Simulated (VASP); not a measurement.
# GaAs in VASP: single point with PBE+D3(BJ)

Aim: the single point of GaAs with PBE+D3(BJ).

All numbers are computed with VASP 6.6.1; they aren't measurements. Logs are shortened: lines on timing, memory, paths and dates and some standing lists are left out, and cuts for length are marked.

### 1 The cell of the first run

The cell holds a slab with vacuum, 4 atoms: a = 4.024 Å, b = 4.024 Å, c = 18.675 Å, α = 90.00°, β = 90.00°, γ = 120.00°.

### 2 Single point, PBE+D3(BJ) (layers slid over each other)

The input, INCAR:

```
PREC = Accurate ; ENCUT = 400
EDIFF = 1E-6 ; ISMEAR = 0
SIGMA = 0.05 ; LREAL = False
LASPH = True ; NELM = 120
ALGO = Normal ; ISIF = 2
LWAVE = False ; LCHARG = False
LDIPOL = True ; IDIPOL = 3
DIPOL = 0.5 0.5 0.362 ; GGA = PE
IVDW = 12 ; NBANDS = 26
GGA_COMPAT = False ; NELMDL = -8
```

The input, KPOINTS:

```
Automatic mesh
0
Gamma
  9 9 1
```

The input, POSCAR:

```
GaAs
1.0
    4.0241507803      0.0000000000      0.0000000000
   -2.0120753902      3.4850168044      0.0000000000
    0.0000000000      0.0000000000     18.6752061101
Ga As
2 2
Direct
    0.3333333333      0.6666666667      0.2724255371
    0.5000000000      1.0000000000      0.4827366326
    0.6666666667      0.3333333333      0.2409611960
    0.8333333333      0.6666666667      0.4512722915
```

Potentials or basis: VASP PAW PBE potentials, release 64 (Ga_d, As).

The run is started by

```
$ cat potpaw_PBE.64/Ga_d/POTCAR potpaw_PBE.64/As/POTCAR > POTCAR
$ mpirun -np 1 vasp_std > vasp.out
```

OUTCAR:

```text
PREC = Accurate
   ENCUT = 400
   EDIFF = 1E-6
   ISMEAR = 0
   LREAL = False
   LASPH = True
   NELM = 120
   ISIF = 2
   GGA = PE
   IVDW = 12
   NELMDL = -8
 IVDW          = 12

 ion  position               nearest neighbor table
   1  0.333  0.667  0.272-   3 2.40   3 2.40   3 2.40
   2  0.500  0.000  0.483-   4 2.40   4 2.40   4 2.40
   3  0.667  0.333  0.241-   1 2.40   1 2.40   1 2.40
   4  0.833  0.667  0.451-   2 2.40   2 2.40   2 2.40

  LATTYP: Found a hexagonal cell.
 ALAT       =     4.0241507803
 C/A-ratio  =     4.6407819015

  Lattice vectors:

 A1 = (   4.0241507803,   0.0000000000,   0.0000000000)
 A2 = (  -2.0120753902,   3.4850168044,   0.0000000000)
 A3 = (   0.0000000000,   0.0000000000,  18.6752061101)

Analysis of symmetry for initial positions (statically):
=====================================================================
 Subroutine PRICEL returns:
 Original cell was already a primitive cell.

 Routine SETGRP: Setting up the symmetry group for a
 hexagonal supercell.

 Subroutine GETGRP returns: Found  2 space group operations
 (whereof  2 operations were pure point group operations)
 out of a pool of 24 trial point group operations.

The static configuration has the point symmetry C_1h.

Analysis of symmetry for dynamics (positions and initial velocities):
=====================================================================
 Subroutine PRICEL returns:
 Original cell was already a primitive cell.

 Routine SETGRP: Setting up the symmetry group for a
 hexagonal supercell.

 Subroutine GETGRP returns: Found  2 space group operations
 (whereof  2 operations were pure point group operations)
 out of a pool of 24 trial point group operations.

The dynamic configuration has the point symmetry C_1h.

 Subroutine INISYM returns: Found  2 space group operations
 (whereof  2 operations are pure point group operations),
 and found     1 'primitive' translations

----------------------------------------------------------------------------------------

                                     Primitive cell

  volume of cell :     261.9054

  direct lattice vectors                    reciprocal lattice vectors
     4.024150780  0.000000000  0.000000000     0.248499635  0.143471331  0.000000000
    -2.012075390  3.485016804  0.000000000     0.000000000  0.286942662  0.000000000
     0.000000000  0.000000000 18.675206110     0.000000000  0.000000000  0.053546932

  length of vectors
     4.024150780  4.024150780 18.675206110     0.286942662  0.286942662  0.053546932

  position of ions in fractional coordinates (direct lattice)
     0.333333333  0.666666667  0.272425537
     0.500000000  0.000000000  0.482736633
     0.666666667  0.333333333  0.240961196
[... 90 lines left out ...]
   NELECT =      36.0000    total number of electrons
   NUPDOWN=      -1.0000    fix difference up-down
   EMIN   =  10.00;   EMAX   =-10.00  energy-range for DOS
   EFERMI =   0.00;   METHOD = LEGACY
   ISMEAR =     0;   SIGMA  =   0.05  broadening in eV -4-tet -1-fermi 0-gaus
   EFERMI_NEDOS =   21; number of points for ismear=-14 and -15
   IALGO  =     38    algorithm
   IMIX   =      4    mixing-type and parameters
     AMIX     =   0.40;   BMIX     =  1.00
     AMIX_MAG =   1.60;   BMIX_MAG =  1.00
  volume/ion in A,a.u.               =      65.48       441.86
  Fermi-wavevector in a.u.,A,eV,Ry     =   0.844878  1.596588  9.712102  0.713819
  Thomas-Fermi vector in A             =   1.959977
   LORBIT       =      0    0 simple, 1 ext, 2 COOP (PROOUT), +10 PAW based schemes
   GGA     = PE    functional components
   LHFCALC =     F    Hartree Fock is set to
   AEXX    =    0.0000 exact exchange contribution
   IVDW    =    12    specifies the selected vdW correction
   LEPSILON=     F    determine dielectric tensor
   LRPA    =     F    only Hartree local field effects (RPA)
 non-spin polarized calculation
 Gauss-broadening in eV      SIGMA  =   0.05
  energy-cutoff  :      400.00
  volume of cell :      261.91
 maximum number of plane-waves:      4837
 NGX is ok and might be reduce to    28
   NGX = 13   NGY = 13   NGZ = 61

 number of electron      36.0000007 magnetization

 dipolmoment           0.000000      0.000000     -0.104994 electrons x Angstroem

 Free energy of the ion-electron system (eV)
  ---------------------------------------------------
  ext. energy  EPLUGINS =         0.00000000
  ---------------------------------------------------
  free energy    TOTEN  =       -14.90018083 eV

  energy without entropy =      -14.90018083  energy(sigma->0) =      -14.90018083

 E-fermi :  -1.6372     XC(G=0):  -4.1783

 val. band max:       -1.8692812531   @ k =   0.3333   0.3333   0.0000
 cond. band min:      -1.3136527154   @ k =   0.0000   0.0000   0.0000
 fundamental gap:      0.5556285377
 Fermi energy:        -1.6371979907

 k-point     1 :       0.0000    0.0000    0.0000
  band No.  band energies     occupation
      1     -17.0396      2.00000
      2     -16.9424      2.00000
      3     -16.9404      2.00000
      4     -16.8834      2.00000
      5     -16.8799      2.00000
      6     -16.4364      2.00000
[... 685 lines left out ...]
     25       4.4881      0.00000
     26       5.1816      0.00000

 [... further k-points ...]

------------------------ aborting loop because EDIFF is reached ----------------------------------------

 vacuum level on the upper side and lower side of the slab       (xc-potential included)        -0.666         0.644

 Edisp (eV)   -0.76653

 E8    (eV) :    -0.3539

  FORCE on cell =-STRESS in cart. coord.  units (eV):
  Direction    XX          YY          ZZ          XY          YZ          ZX
  --------------------------------------------------------------------------------------
  -------------------------------------------------------------------------------------
  Total      -0.26855    -0.02980    -0.03314     0.00000     0.39889    -0.00000
  in kB      -1.64280    -0.18229    -0.20271     0.00000     2.44014    -0.00000
  external pressure =       -0.68 kB  Pullay stress =        0.00 kB

 VOLUME and BASIS-vectors are now :
 -----------------------------------------------------------------------------
  energy-cutoff  :      400.00
  volume of cell :      261.91
      direct lattice vectors                 reciprocal lattice vectors
     4.024150780  0.000000000  0.000000000     0.248499635  0.143471331  0.000000000
    -2.012075390  3.485016804  0.000000000     0.000000000  0.286942662  0.000000000
     0.000000000  0.000000000 18.675206110     0.000000000  0.000000000  0.053546932

 POSITION                                       TOTAL-FORCE (eV/Angst)
 -----------------------------------------------------------------------------------
     -0.00000      2.32334      5.08760        -0.000000      0.046803      0.095887
      2.01208      0.00000      9.01521         0.000000     -0.031666      0.071868
      2.01208      1.16167      4.50000         0.000000     -0.146010     -0.091569
      2.01208      2.32334      8.42760        -0.000000      0.130873     -0.076187
 -----------------------------------------------------------------------------------
    total drift:                                0.000006      0.000098     -0.002569

  FREE ENERGIE OF THE ION-ELECTRON SYSTEM (eV)
  ---------------------------------------------------
  free  energy   TOTEN  =       -15.6667095604 eV

  energy  without entropy=      -15.6667095604  energy(sigma->0) =      -15.66670956

 vacuum level on the upper side and lower side of the slab         2.282         3.635
```

OSZICAR:

```text
N       E                     dE             d eps       ncg     rms          rms(c)
DAV:   1     0.202022008980E+03    0.20202E+03   -0.14239E+04  1412   0.111E+03
DAV:   2     0.707541496158E+01   -0.19495E+03   -0.18841E+03  1512   0.264E+02
DAV:   3    -0.145463764377E+02   -0.21622E+02   -0.21469E+02  1650   0.956E+01
[... 17 lines left out ...]
DAV:  21    -0.149001629473E+02   -0.47593E-04   -0.28992E-06  1192   0.525E-03    0.760E-04
DAV:  22    -0.149001746868E+02   -0.11740E-04   -0.55108E-07  1190   0.570E-03    0.446E-04
DAV:  23    -0.149001794732E+02   -0.47863E-05   -0.34724E-07  1008   0.228E-03    0.207E-04
DAV:  24    -0.149001804947E+02   -0.10215E-05   -0.79171E-08  1146   0.124E-03    0.233E-04
DAV:  25    -0.149001808329E+02   -0.33824E-06   -0.29100E-08  1068   0.893E-04
   1 F= -.15666710E+02 E0= -.15666710E+02  d E =-.306225E-12
```

stdout:

```text
POSCAR found type information on POSCAR GaAs
 POSCAR found :  2 types and       4 ions
 scaLAPACK will be used
 LDA part: xc-table for (Slater+PW92), standard interpolation
 POSCAR, INCAR and KPOINTS ok, starting setup
 FFT: planning ... GRIDC
 FFT: planning ... GRID_SOFT
 FFT: planning ... GRID
 WAVECAR not read
 entering main loop
```

It took 3.2 min on 1 thread of Intel Xeon 8481C, shared host; peak memory 0.37 GiB.

What came out:

```yaml
Free_energy: -15.6667 eV
Largest_force: 0.172 eV/Å
Band_gap_on_the_k_mesh: 0.56 eV (least direct gap 0.74 eV)
Dispersion_energy_per_atom: -0.192 eV
```

Forces in eV/Å, atoms in the order of the input:
```
Ga   0.000  0.047  0.096
Ga   0.000 -0.032  0.072
As   0.000 -0.146 -0.092
As   0.000  0.131 -0.076
```

Levels at points of the mesh, in eV from the valence-band top:
| k point | band 15 | band 16 | band 17 | band 18 | band 19 | band 20 | band 21 | band 22 |
| --- | --- | --- | --- | --- | --- | --- | --- | --- |
| (0.00, 0.00, 0.00) | -0.85 | -0.83 | -0.19 | -0.19 | 0.56 | 1.12 | 2.75 | 4.25 |

Caveat: the cell differs from its parent crystal (layers slid over each other); semilocal functionals underestimate gaps, and a narrow one can read as zero.
